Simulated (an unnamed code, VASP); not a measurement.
# One calculation of SnO2, two programs

Contents of POSCAR:

```
SnO2
1.0
    3.2305760000      0.0000000000      0.0000000000
   -1.6152880000      2.7977610000      0.0000000000
    0.0000000000      0.0000000000     10.7905620000
Sn O
2 4
Direct
    0.0000000000      0.0000000000      0.5000000000
    0.0000000000      0.0000000000      0.0000000000
    0.6666666667      0.3333333333      0.4058620000
    0.6666666667      0.3333333333      0.0941380000
    0.3333333333      0.6666666667      0.5941380000
    0.3333333333      0.6666666667      0.9058620000
```

INCAR.step1

```
  PREC = Accurate
  ENCUT = 520
  ISMEAR = 0
  SIGMA = 0.01
  LREAL = False
  LASPH = True
  NELM = 100
  NBANDS = 35
  GGA = PE
  ALGO = Normal
  EDIFF = 1E-4
  LWAVE = True
  LCHARG = False
```

File INCAR.step2:

```
  PREC = Accurate
  ENCUT = 520
  EDIFF = 1E-6
  ISMEAR = 0
  SIGMA = 0.01
  LREAL = False
  LASPH = True
  NELM = 100
  ALGO = Normal
  ISIF = 2
  LWAVE = False
  LCHARG = False
  METAGGA = R2SCAN
  LMIXTAU = True
  NBANDS = 35
  ISTART = 1
```

KPOINTS

```
regular mesh
0
Gamma
  12 12 2
```

Input for the unnamed code:

```yaml
crystal:
  lattice:
    - [3.230576, 0.0, 0.0]
    - [-1.615288, 2.797761, 0.0]
    - [0.0, 0.0, 10.790562]
  atoms:
    - { symbol: Sn, position: [0.0, 0.0, 0.5] }
    - { symbol: Sn, position: [0.0, 0.0, 0.0] }
    - { symbol: O, position: [0.6666666666666666, 0.3333333333333333, 0.405862] }
    - { symbol: O, position: [0.6666666666666666, 0.3333333333333333, 0.094138] }
    - { symbol: O, position: [0.3333333333333333, 0.6666666666666666, 0.594138] }
    - { symbol: O, position: [0.3333333333333333, 0.6666666666666666, 0.905862] }
basis:
  ecutwfc: 530.0
kpoints:
  mp_grid:
    grid: [12, 12, 2]
hamiltonian:
  xc: r2scan
  pseudopotentials:
    kind: paw
scf:
  convergence:
    dr2_threshold: 1.0e-10
  occupations:
    method: fixed
output:
  forces: true
  stress: true
```

Alike in both runs: task single point; functional r2SCAN; k mesh 12 × 12 × 2; no spin polarisation.

|  | VASP | unnamed code |
| --- | --- | --- |
| version | VASP 6.6.1 | unnamed code |
| potentials or method | VASP PAW PBE potentials, release 64 (Sn_d, O), cutoff 520 eV | plane waves, PAW |
| occupations | gaussian, width 0.01 eV | fixed |
| valence electrons in the cell | 52 | 52 |

```csv
,VASP,unnamed code,unnamed code less VASP
pressure (GPa),-5.3,-6.1,-0.83
"traceless stress, the component that is largest in VASP (GPa)",1.71,2.18,+0.473
rms of the force components (eV/Å),0.260,0.298,+0.0373
```

VASP's potentials were made for PBE, not for r2SCAN. Atom by atom the forces differ by 0.037 eV/Å (rms over components).
